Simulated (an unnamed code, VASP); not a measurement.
One calculation of CeO2, two programs

Contents of POSCAR:

```
CeO2
1.0
    0.0000000000      2.7366883037      2.7366883037
    2.7366883037      0.0000000000      2.7366883037
    2.7366883037      2.7366883037      0.0000000000
Ce O
1 2
Direct
    0.0000000000      0.0000000000      0.0000000000
    0.2500000000      0.2500000000      0.2500000000
    0.7500000000      0.7500000000      0.7500000000
```

File INCAR.step1:

```
SYSTEM = CeO2
PREC = Accurate
ENCUT = 520
ISMEAR = 0
SIGMA = 0.05
LREAL = .False.
LASPH = .True.
NELM = 80
NBANDS = 19
GGA = PE
ALGO = Normal
EDIFF = 1E-4
LWAVE = .True.
LCHARG = .False.
```

INCAR.step2

```
SYSTEM = CeO2
PREC = Accurate
ENCUT = 520
EDIFF = 1E-6
ISMEAR = 0
SIGMA = 0.05
LREAL = .False.
LASPH = .True.
NELM = 80
ALGO = Normal
ISIF = 2
LWAVE = .False.
LCHARG = .True.
METAGGA = R2SCAN
LMIXTAU = .True.
LELF = .True.
LVHAR = .True.
NBANDS = 19
ISTART = 1
```

Contents of KPOINTS:

```
Automatic mesh
0
Gamma
  8 8 8
  0 0 0
```

Input for the unnamed code:

```yaml
crystal:
  lattice:
    - [0.0, 2.736688336, 2.736688336]
    - [2.736688336, 0.0, 2.736688336]
    - [2.736688336, 2.736688336, 0.0]
  atoms:
    - { symbol: Ce, position: [0.0, 0.0, 0.0] }
    - { symbol: O, position: [0.25, 0.25, 0.25] }
    - { symbol: O, position: [0.75, 0.75, 0.75] }
basis:
  ecutwfc: 500
  ecutrho_ratio: 4
kpoints:
  mp_grid: { grid: [8, 8, 8] }
hamiltonian:
  xc: r2scan
scf:
  occupations: { method: gaussian, width: 0.05 }
output:
  forces: true
  stress: true
  eigenvalues: true
```

Alike in both runs: task single point; functional r2SCAN; k mesh 8 × 8 × 8; occupations gaussian, width 0.05 eV; no spin polarisation.

```csv
,VASP,unnamed code
version,VASP 6.6.1,unnamed code
potentials or method,"VASP PAW PBE potentials, release 64 (Ce, O)","scalar-relativistic, plane waves, PAW"
plane-wave cutoff (eV),520,500
valence electrons in the cell,24,24
```

|  | VASP | unnamed code | unnamed code less VASP |
| --- | --- | --- | --- |
| gap on the k mesh at the Fermi level (eV) | 2.10 | 2.14 | +0.039 |
| least direct gap on the mesh (eV) | 2.22 | 2.26 | +0.039 |
| pressure (GPa) | -3.9 | -3.6 | +0.23 |

VASP's potentials were made for PBE, not for r2SCAN. With one functional, cell and mesh, what is left measures potentials, basis and numerics.

Spin-orbit coupling is off throughout.

Cost of the runs:

- unnamed code: 3.4 s of wall time on 4 threads of an Arm Neoverse V2, started by `dft run input.yaml --threads 4 --pin off --max-ram 7168MiB --backend cpu --events-out ev --progress --plain --runs-dir out`.

Each time is that of a single run on a host shared with other jobs, which can slow it. A time includes anything else that the run computed. The unnamed code was a development build.
